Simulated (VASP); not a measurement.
## Si16N (a cell with a defect): single point with PBE

Si16N (a cell with a defect):

```xyz
17
Lattice="0.0000 5.4300 5.4300 5.4300 0.0000 5.4300 5.4300 5.4300 0.0000" Properties=species:S:1:pos:R:3 pbc="T T T"
Si   -0.1387   -0.2828    0.0411
Si    1.3539    1.3346    1.3316
Si    2.4572    2.7252   -0.0015
Si    3.9579    4.0874    1.4856
Si    2.7247   -0.0285    2.7618
Si    4.1237    1.3480    4.1990
Si    5.3867    2.5140    2.7337
Si    6.7469    4.2780    4.0555
Si    0.0637    2.6996    2.4681
Si    1.3464    4.0661    3.8571
Si    2.6844    5.6788    2.7299
Si    4.3586    7.2345    4.2871
Si    2.5979    2.6544    5.2656
Si    3.8675    4.0215    6.6920
Si    5.3220    5.4815    5.4238
Si    6.6193    6.8782    6.6108
N     8.1596    7.0775    9.2545
```

```
Program                : VASP 6.6.1
Task                   : single point
Functional             : PBE
Potentials or basis    : VASP PAW PBE potentials, release 64 (Si, N)
Cutoff                 : 520 eV
k mesh                 : 2 × 2 × 2
Occupations            : fermi-dirac, width 0.05 eV
Spin                   : collinear spin, zero start
Starting moments       : [0.0, 0.0, 0.0, 0.0, 0.0, 0.0, 0.0, 0.0, 0.0, 0.0, 0.0, 0.0, 0.0, 0.0, 0.0, 0.0, 0.0] μB
Dipole correction      : no
Further INCAR settings : LREAL = Auto; ALGO = Normal; EDIFF = 1e-06; NBANDS = 52
```

- Pressure: 4.1 GPa
- Largest force: 2.756 eV/Å
- Net moment: 0.00 μB per cell
- Valence electrons inside the program's atomic spheres: Si 1.67, 1.73, 1.63, 1.65, 1.70, 1.71, 1.68, 1.69, 1.74, 1.72 (each value once); N 3.81

Forces on the atoms (eV/Å):
```
Si   1.797  1.328 -0.820
Si  -0.309 -2.556 -0.203
Si   0.744  0.470 -1.323
Si  -0.193 -1.041  0.686
Si   0.701  1.255 -0.696
Si  -0.327 -1.583 -0.288
Si   0.173  2.737  0.269
Si  -1.597 -1.881  0.221
Si  -1.053  1.267  0.879
Si  -0.242  0.508  0.333
Si  -1.670  0.118 -0.106
Si   1.216  0.223  0.162
Si  -0.158  0.974  0.174
Si   0.907  0.047  0.059
Si  -0.699 -0.829 -0.267
Si   1.153 -1.017  0.700
N   -0.442 -0.021  0.219
```

Stress tensor (GPa, compression positive):
```
 6.16  0.71 -3.38
 0.71  2.79 -0.87
-3.38 -0.87  3.28
```

Levels at points of the mesh, in eV from the Fermi level:
Spin up:
| k point | band 33 | band 34 | band 35 | band 36 | band 37 | band 38 |
| --- | --- | --- | --- | --- | --- | --- |
| (0.00, 0.00, 0.00) | -0.41 | -0.29 | -0.02 | 0.25 | 0.56 | 0.71 |
| (0.50, 0.00, 0.00) | -0.83 | -0.56 | 0.23 | 1.01 | 1.19 | 1.33 |
| (0.00, 0.50, 0.00) | -0.98 | -0.69 | -0.10 | 0.72 | 0.94 | 1.10 |
| (0.00, 0.00, 0.50) | -0.84 | -0.61 | -0.04 | 0.99 | 1.23 | 1.35 |
| (0.50, 0.50, 0.50) | -0.96 | -0.39 | -0.04 | 0.81 | 1.08 | 1.28 |
| (0.50, 0.50, 0.00) | -1.25 | -1.00 | 0.03 | 1.05 | 1.31 | 1.99 |
| (0.00, 0.50, 0.50) | -1.26 | -0.55 | -0.04 | 1.03 | 1.18 | 1.83 |
| (0.50, 0.00, 0.50) | -1.35 | -0.91 | 0.11 | 1.12 | 1.30 | 1.92 |
Spin down:
| k point | band 31 | band 32 | band 33 | band 34 | band 35 | band 36 | band 37 | band 38 | band 39 | band 40 |
| --- | --- | --- | --- | --- | --- | --- | --- | --- | --- | --- |
| (0.00, 0.00, 0.00) | -0.96 | -0.67 | -0.41 | -0.29 | -0.02 | 0.25 | 0.56 | 0.71 | 0.80 | 0.93 |
| (0.50, 0.00, 0.00) | -1.41 | -0.96 | -0.83 | -0.56 | 0.23 | 1.01 | 1.19 | 1.33 | 1.54 | 1.78 |
| (0.00, 0.50, 0.00) | -1.26 | -1.09 | -0.98 | -0.69 | -0.10 | 0.72 | 0.94 | 1.10 | 1.44 | 1.56 |
| (0.00, 0.00, 0.50) | -1.03 | -0.97 | -0.84 | -0.61 | -0.04 | 0.99 | 1.23 | 1.35 | 1.42 | 1.78 |
| (0.50, 0.50, 0.50) | -1.43 | -1.12 | -0.96 | -0.39 | -0.04 | 0.81 | 1.08 | 1.28 | 1.40 | 1.48 |
| (0.50, 0.50, 0.00) | -1.47 | -1.38 | -1.25 | -1.00 | 0.03 | 1.05 | 1.31 | 1.99 | 2.09 | 2.25 |
| (0.00, 0.50, 0.50) | -1.67 | -1.49 | -1.26 | -0.55 | -0.04 | 1.03 | 1.18 | 1.83 | 2.04 | 2.24 |
| (0.50, 0.00, 0.50) | -1.58 | -1.47 | -1.35 | -0.91 | 0.11 | 1.12 | 1.30 | 1.92 | 2.14 | 2.35 |

Run time: 8.6 min on 1 thread of Intel(R) Xeon(R) Platinum 8259CL CPU @ 2.50GHz (Skylake/Cascade Lake) (shared host), peak memory 0.71 GiB.

Caveat: the k points lie up to 0.50 Å⁻¹ apart; no moment was typed at the start, so none could form.
